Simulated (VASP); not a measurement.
# SnTe (Fm-3m) in VASP: notebook

Aim: see how the results for SnTe move with the level of theory and the settings. Levels: r2SCAN, r2SCAN+D3(BJ). Tasks: single point.

Program: VASP 6.6.1. These are calculated values, not measurements. Logs are shortened: lines on timing, memory, paths and dates and some standing lists are left out, and cuts for length are marked.

### Step 1. The cell of the first run

It takes space group Fm-3m (No. 225, cubic). The conventional cell has a = 6.333 Å, b = 6.333 Å, c = 6.333 Å, α = 90.00°, β = 90.00°, γ = 90.00°. Within 4.2 Å of Sn (site symmetry m-3m) lie 6 Te at 3.17 Å. Within 4.2 Å of Te (site symmetry m-3m) lie 6 Sn at 3.17 Å.

### Step 2. Single point, r2SCAN (31.75 Å³/atom)

POSCAR

```
SnTe
1.0
    0.0000000000      3.1664992013      3.1664992013
    3.1664992013      0.0000000000      3.1664992013
    3.1664992013      3.1664992013      0.0000000000
Sn Te
1 1
Direct
    0.5000000000      0.5000000000      0.5000000000
    0.0000000000      0.0000000000      0.0000000000
```

INCAR.step1

```
  PREC = Accurate
  ENCUT = 550
  ISMEAR = 0
  SIGMA = 0.05
  LREAL = False
  LASPH = True
  NELM = 120
  NBANDS = 17
  GGA = PE
  ALGO = Normal
  EDIFF = 1E-5
  LWAVE = True
  LCHARG = False
  GGA_COMPAT = False
```

INCAR.step2

```
  PREC = Accurate
  ENCUT = 550
  EDIFF = 1E-6
  ISMEAR = 0
  SIGMA = 0.05
  LREAL = False
  LASPH = True
  NELM = 120
  ALGO = Normal
  ISIF = 2
  LWAVE = False
  LCHARG = False
  METAGGA = R2SCAN
  LMIXTAU = True
  NBANDS = 17
  ISTART = 1
  GGA_COMPAT = False
```

KPOINTS

```
Automatic mesh
0
Gamma
  6 6 6
```

Potentials or basis: VASP PAW PBE potentials, release 64 (Sn_d, Te).

Run with:

```console
$ cat potpaw_PBE.64/Sn_d/POTCAR potpaw_PBE.64/Te/POTCAR > POTCAR
$ cp INCAR.step1 INCAR
$ mpirun -np 1 vasp_std > vasp.out
$ cp INCAR.step2 INCAR
$ mpirun -np 1 vasp_std > vasp.out
```

OUTCAR:

```text
PREC = Accurate
   ENCUT = 550
   EDIFF = 1E-6
   ISMEAR = 0
   LREAL = False
   LASPH = True
   NELM = 120
   ISIF = 2
   METAGGA = R2SCAN
   ISTART = 1

 ion  position               nearest neighbor table
   1  0.500  0.500  0.500-   2 3.17   2 3.17   2 3.17   2 3.17   2 3.17   2 3.17
   2  0.000  0.000  0.000-   1 3.17   1 3.17   1 3.17   1 3.17   1 3.17   1 3.17

  LATTYP: Found a face centered cubic cell.
 ALAT       =     6.3329984026

  Lattice vectors:

 A1 = (   0.0000000000,   3.1664992013,   3.1664992013)
 A2 = (   3.1664992013,   0.0000000000,   3.1664992013)
 A3 = (   3.1664992013,   3.1664992013,   0.0000000000)

Analysis of symmetry for initial positions (statically):
=====================================================================
 Subroutine PRICEL returns:
 Original cell was already a primitive cell.

 Routine SETGRP: Setting up the symmetry group for a
 face centered cubic supercell.

 Subroutine GETGRP returns: Found 48 space group operations
 (whereof 48 operations were pure point group operations)
 out of a pool of 48 trial point group operations.

The static configuration has the point symmetry O_h .

Analysis of symmetry for dynamics (positions and initial velocities):
=====================================================================
 Subroutine PRICEL returns:
 Original cell was already a primitive cell.

 Routine SETGRP: Setting up the symmetry group for a
 face centered cubic supercell.

 Subroutine GETGRP returns: Found 48 space group operations
 (whereof 48 operations were pure point group operations)
 out of a pool of 48 trial point group operations.

The dynamic configuration has the point symmetry O_h .

 Subroutine INISYM returns: Found 48 space group operations
 (whereof 48 operations are pure point group operations),
 and found     1 'primitive' translations

----------------------------------------------------------------------------------------

                                     Primitive cell

  volume of cell :      63.4992

  direct lattice vectors                    reciprocal lattice vectors
     0.000000000  3.166499201  3.166499201    -0.157903087  0.157903087  0.157903087
     3.166499201  0.000000000  3.166499201     0.157903087 -0.157903087  0.157903087
     3.166499201  3.166499201  0.000000000     0.157903087  0.157903087 -0.157903087

  length of vectors
     4.478106116  4.478106116  4.478106116     0.273496170  0.273496170  0.273496170

  position of ions in fractional coordinates (direct lattice)
     0.500000000  0.500000000  0.500000000
     0.000000000  0.000000000  0.000000000

  ion indices of the primitive-cell ions
   primitive index   ion index
                 1           1
                 2           2

----------------------------------------------------------------------------------------

 KPOINTS: Automatic mesh

Automatic generation of k-mesh.
 Grid dimensions read from file:
 generate k-points for:    6    6    6

 Generating k-lattice:

  Cartesian coordinates                     Fractional coordinates (reciprocal lattice)
    -0.026317181  0.026317181  0.026317181     0.166666667  0.000000000  0.000000000
     0.026317181 -0.026317181  0.026317181     0.000000000  0.166666667  0.000000000
     0.026317181  0.026317181 -0.026317181     0.000000000  0.000000000  0.166666667

  Length of vectors
     0.045582695  0.045582695  0.045582695

  Shift w.r.t. Gamma in fractional coordinates (k-lattice)
     0.000000000  0.000000000  0.000000000

 Subroutine IBZKPT returns following result:
 ===========================================

 Found     16 irreducible k-points:

 Following reciprocal coordinates:
            Coordinates               Weight
  0.000000  0.000000  0.000000      1.000000
  0.166667  0.000000  0.000000      8.000000
  0.333333  0.000000  0.000000      8.000000
  0.500000  0.000000  0.000000      4.000000
  0.166667  0.166667  0.000000      6.000000
  0.333333  0.166667  0.000000     24.000000
[... 8 lines left out ...]
 -0.333333  0.333333  0.166667     24.000000
 -0.333333  0.500000  0.166667     12.000000
   k-points           NKPTS =     16   k-points in BZ     NKDIM =     16   number of bands    NBANDS=     17
   number of dos      NEDOS =    301   number of ions     NIONS =      2
   total plane-waves  NPLWV =  46656
   dimension x,y,z NGX =    36 NGY =   36 NGZ =   36
   dimension x,y,z NGXF=    72 NGYF=   72 NGZF=   72
   ions per type =               1   1
   NGX,Y,Z   is equivalent  to a cutoff of  13.36, 13.36, 13.36 a.u.
   NGXF,Y,Z  is equivalent  to a cutoff of  26.73, 26.73, 26.73 a.u.
 SYSTEM =  unknown system
   PREC   = accura    normal or accurate (medium, high low for compatibility)
   ISTART =      1    job   : 0-new  1-cont  2-samecut
   ICHARG =      0    charge: 1-file 2-atom 10-const
   ISPIN  =      1    spin polarized calculation?
   LNONCOLLINEAR =      F non collinear calculations
   LSORBIT =      F    spin-orbit coupling
   LASPH  =      T    aspherical Exc in radial PAW
   ENCUT  =  550.0 eV  40.42 Ry    6.36 a.u.   8.56  8.56  8.56*2*pi/ulx,y,z
   NELM   =    120;   NELMIN=  2; NELMDL=  0     # of ELM steps
   EDIFF  = 0.1E-05   stopping-criterion for ELM
   LREAL  =      F    real-space projection
   EDIFFG = 0.1E-04   stopping-criterion for IOM
   NSW    =      0    number of steps for IOM
   IBRION =     -1    ionic relax: 0-MD 1-quasi-New 2-CG
   NFREE  =      0    steps in history (QN), initial steepest desc. (CG)
   ISIF   =      2    stress and relaxation
   ISYM   =      2    0-nonsym 1-usesym 2-fastsym
   POTIM  = 0.5000    time-step for ionic-motion
   TEBEG  =    0.0;   TEEND  =   0.0 temperature during run
   PSTRESS=    0.0 pullay stress
   NELECT =      20.0000    total number of electrons
   NUPDOWN=      -1.0000    fix difference up-down
   EMIN   =  10.00;   EMAX   =-10.00  energy-range for DOS
   EFERMI =   0.00;   METHOD = LEGACY
   ISMEAR =     0;   SIGMA  =   0.05  broadening in eV -4-tet -1-fermi 0-gaus
   EFERMI_NEDOS =   21; number of points for ismear=-14 and -15
   IALGO  =     38    algorithm
   IMIX   =      4    mixing-type and parameters
     AMIX     =   0.40;   BMIX     =  1.00
     AMIX_MAG =   1.60;   BMIX_MAG =  1.00
  volume/ion in A,a.u.               =      31.75       214.26
  Fermi-wavevector in a.u.,A,eV,Ry     =   1.113855  2.104881 16.880390  1.240674
  Thomas-Fermi vector in A             =   2.250444
   LORBIT       =      0    0 simple, 1 ext, 2 COOP (PROOUT), +10 PAW based schemes
   METAGGA = R2SCAN    functional components
   LHFCALC =     F    Hartree Fock is set to
   AEXX    =    0.0000 exact exchange contribution
   IVDW    =     0    specifies the selected vdW correction
   LEPSILON=     F    determine dielectric tensor
   LRPA    =     F    only Hartree local field effects (RPA)
 non-spin polarized calculation
 Gauss-broadening in eV      SIGMA  =   0.05
  energy-cutoff  :      550.00
  volume of cell :       63.50
 maximum number of plane-waves:      1874
 NGX is ok and might be reduce to    36

 number of electron      20.0000000 magnetization

 Free energy of the ion-electron system (eV)
  ---------------------------------------------------
  ext. energy  EPLUGINS =         0.00000000
  ---------------------------------------------------
  free energy    TOTEN  =       -50.67986412 eV

  energy without entropy =      -50.67928566  energy(sigma->0) =      -50.67957489

 E-fermi :   6.9186     XC(G=0):  -9.9967

 val. band max:        6.8801100990   @ k =   0.5000   0.0000   0.0000
 cond. band min:       6.9570005821   @ k =   0.5000   0.0000   0.0000
 fundamental gap:      0.0768904831
 Fermi energy:         6.9185553405

 k-point     1 :       0.0000    0.0000    0.0000
  band No.  band energies     occupation
      1     -15.9292      2.00000
      2     -15.9292      2.00000
      3     -15.9193      2.00000
      4     -15.9193      2.00000
      5     -15.9193      2.00000
      6      -6.5525      2.00000
[... 9 lines left out ...]
     16      11.8243      0.00000
     17      13.8626      0.00000

 k-point     2 :       0.1667    0.0000    0.0000
  band No.  band energies     occupation
      1     -15.9305      2.00000
      2     -15.9305      2.00000
      3     -15.9189      2.00000
      4     -15.9178      2.00000
      5     -15.9178      2.00000
      6      -6.3131      2.00000
[... 9 lines left out ...]
     16      12.3948      0.00000
     17      15.4957      0.00000

 k-point     3 :       0.3333    0.0000    0.0000
  band No.  band energies     occupation
      1     -15.9332      2.00000
      2     -15.9332      2.00000
      3     -15.9181      2.00000
      4     -15.9144      2.00000
      5     -15.9144      2.00000
      6      -5.6902      2.00000
[... 9 lines left out ...]
     16      13.9585      0.00000
     17      17.9626      0.00000

 k-point     4 :       0.5000    0.0000    0.0000
  band No.  band energies     occupation
      1     -15.9347      2.00000
      2     -15.9347      2.00000
      3     -15.9176      2.00000
      4     -15.9127      2.00000
      5     -15.9127      2.00000
      6      -5.2280      2.00000
[... 9 lines left out ...]
     16      15.9779      0.00000
     17      15.9779      0.00000
[... 183 lines left out ...]
      1     -15.9399      2.00000
      2     -15.9296      2.00000
      3     -15.9189      2.00000
      4     -15.9130      2.00000
      5     -15.9115      2.00000
      6      -5.2497      2.00000
[... 9 lines left out ...]
     16      15.5451      0.00000
     17      16.2441      0.00000

 k-point    15 :      -0.3333    0.3333    0.1667
  band No.  band energies     occupation
      1     -15.9404      2.00000
      2     -15.9309      2.00000
      3     -15.9161      2.00000
      4     -15.9152      2.00000
      5     -15.9101      2.00000
      6      -4.9330      2.00000
[... 9 lines left out ...]
     16      17.0506      0.00000
     17      17.3013      0.00000

 k-point    16 :      -0.3333    0.5000    0.1667
  band No.  band energies     occupation
      1     -15.9442      2.00000
      2     -15.9281      2.00000
      3     -15.9195      2.00000
      4     -15.9123      2.00000
      5     -15.9086      2.00000
      6      -4.8453      2.00000
[... 9 lines left out ...]
     16      17.2395      0.00000
     17      18.3838      0.00000

------------------------ aborting loop because EDIFF is reached ----------------------------------------

  FORCE on cell =-STRESS in cart. coord.  units (eV):
  Direction    XX          YY          ZZ          XY          YZ          ZX
  --------------------------------------------------------------------------------------
  -------------------------------------------------------------------------------------
  Total        0.3942619      0.3942619      0.3942619      0.0000000      0.0000000      0.0000000
  in kB        9.9478042      9.9478042      9.9478042      0.0000000      0.0000000      0.0000000
  external PRESSURE =       9.9478042 kB  Pullay stress =       0.0000000 kB

 VOLUME and BASIS-vectors are now :
 -----------------------------------------------------------------------------
  energy-cutoff  :      550.00
  volume of cell :       63.50
      direct lattice vectors                 reciprocal lattice vectors
     0.000000000  3.166499201  3.166499201    -0.157903087  0.157903087  0.157903087
     3.166499201  0.000000000  3.166499201     0.157903087 -0.157903087  0.157903087
     3.166499201  3.166499201  0.000000000     0.157903087  0.157903087 -0.157903087

 POSITION                                       TOTAL-FORCE (eV/Angst)
 -----------------------------------------------------------------------------------
      3.16650      3.16650      3.16650        -0.000000     -0.000000     -0.000000
      0.00000      0.00000      0.00000         0.000000      0.000000      0.000000
 -----------------------------------------------------------------------------------
    total drift:                                0.000000      0.000000      0.000000

  FREE ENERGIE OF THE ION-ELECTRON SYSTEM (eV)
  ---------------------------------------------------
  free  energy   TOTEN  =       -50.6798641190 eV

  energy  without entropy=      -50.6792856634  energy(sigma->0) =      -50.67957489
```

Wall time 66 s (1 thread of Intel Xeon 8481C, shared host); peak memory 0.22 GiB.

What came out:

| Quantity | Value |
| --- | --- |
| Free energy | -50.6799 eV |
| Pressure | 1.0 GPa |
| Band gap on the k mesh | 0.08 eV |

Caveat: semilocal functionals underestimate gaps, and a narrow one can read as zero; the PAW data sets were made with another functional, which shifts forces and pressure a little; spin-orbit coupling is left out, which moves the levels of the heavy elements.

(Continued in part 2 of 2.)
